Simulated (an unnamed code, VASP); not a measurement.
## One calculation of Ag6Te2Rh, two programs

INCAR

```
PREC = Accurate ; ENCUT = 520
EDIFF = 1E-6 ; ISMEAR = -1
SIGMA = 0.0532 ; LREAL = F
LASPH = T ; NELM = 60
ALGO = Normal ; ISIF = 2
LWAVE = F ; LCHARG = F
GGA = PE ; NBANDS = 56
```

The input KPOINTS:

```
regular mesh
0
Gamma
  3 3 5
```

Contents of POSCAR:

```
Ag6Te2Rh
1.0
    3.8766010000      6.7144660000      0.0000000000
   -3.8766010000      6.7144660000      0.0000000000
    0.0000000000      0.0000000000      3.8554050000
Ag Rh Te
6 1 2
Direct
    0.2420000000      0.7580000000      0.0000000000
    0.7580000000      0.0000000000      0.0000000000
    0.0000000000      0.2420000000      0.0000000000
    0.6068000000      0.3932000000      0.5000000000
    0.3932000000      0.0000000000      0.5000000000
    0.0000000000      0.6068000000      0.5000000000
    0.0000000000      0.0000000000      0.5000000000
    0.3333000000      0.3334000000      0.0000000000
    0.6667000000      0.6666000000      0.0000000000
```

Input for the unnamed code:

```yaml
crystal:
  lattice:
    - [3.876601, 6.714466, 0.0]
    - [-3.876601, 6.714466, 0.0]
    - [0.0, 0.0, 3.855405]
  atoms:
    - { symbol: Ag, position: [0.242, 0.758, 0.0] }
    - { symbol: Ag, position: [0.758, 0.0, 0.0] }
    - { symbol: Ag, position: [0.0, 0.242, 0.0] }
    - { symbol: Ag, position: [0.6068, 0.3932, 0.5] }
    - { symbol: Ag, position: [0.3932, 0.0, 0.5] }
    - { symbol: Ag, position: [0.0, 0.6068, 0.5] }
    - { symbol: Rh, position: [0.0, 0.0, 0.5] }
    - { symbol: Te, position: [0.3333, 0.3334, 0.0] }
    - { symbol: Te, position: [0.6667, 0.6666, 0.0] }
  symmetry: { tolerance: 0.0003 }
kpoints:
  mp_grid: { grid: [3, 3, 5], shift: [0, 0, 0] }
magnetization:
  spin_polarized: false
scf:
  occupations: { method: fermi_dirac, width: 0.0532 }
  algorithm: density_mixing
  eigensolver: { kind: davidson }
hamiltonian:
  pseudopotentials: { kind: paw }
  xc: pbe
basis:
  ecutwfc: 420
output:
  forces: true
  stress: true
  eigenvalues: true
  write_density: true
  write_potential: true
  elf: true
  volumetric_format: npy
```

Alike in both runs: task single point; functional PBE; k mesh 3 × 3 × 5; occupations fermi-dirac, width 0.0532 eV; no spin polarisation.

```csv
,VASP,unnamed code
version,VASP 6.6.1,unnamed code
potentials or method,"VASP PAW PBE potentials, release 64 (Ag, Rh_pv, Te)",PAW plane waves
plane-wave cutoff (eV),520,420
valence electrons in the cell,93,163
```

The unnamed code gave:

| Property | Result |
| --- | --- |
| gap on the k mesh at the Fermi level (eV) | none |
| pressure (GPa) | -2.6 |
| traceless stress, the component that is largest in VASP (GPa) | 1.29 |
| rms of the force components (eV/Å) | 0.159 |

**Question.** Estimate VASP's values.

**Answer.** gap on the k mesh at the Fermi level (eV): none; pressure (GPa): -2.7; traceless stress, the component that is largest in VASP (GPa): 1.28; rms of the force components (eV/Å): 0.158.

Atom by atom the forces differ by 0.001 eV/Å (rms over components). A gap of «none» marks a metal or a gap that the smearing closes. VASP's potentials hold 93 valence electrons a cell and the unnamed code's 163, so a difference there can come from the potentials and not from the codes. The unnamed code's warnings: structure snapped to symmetry.

Spin-orbit coupling is off throughout.
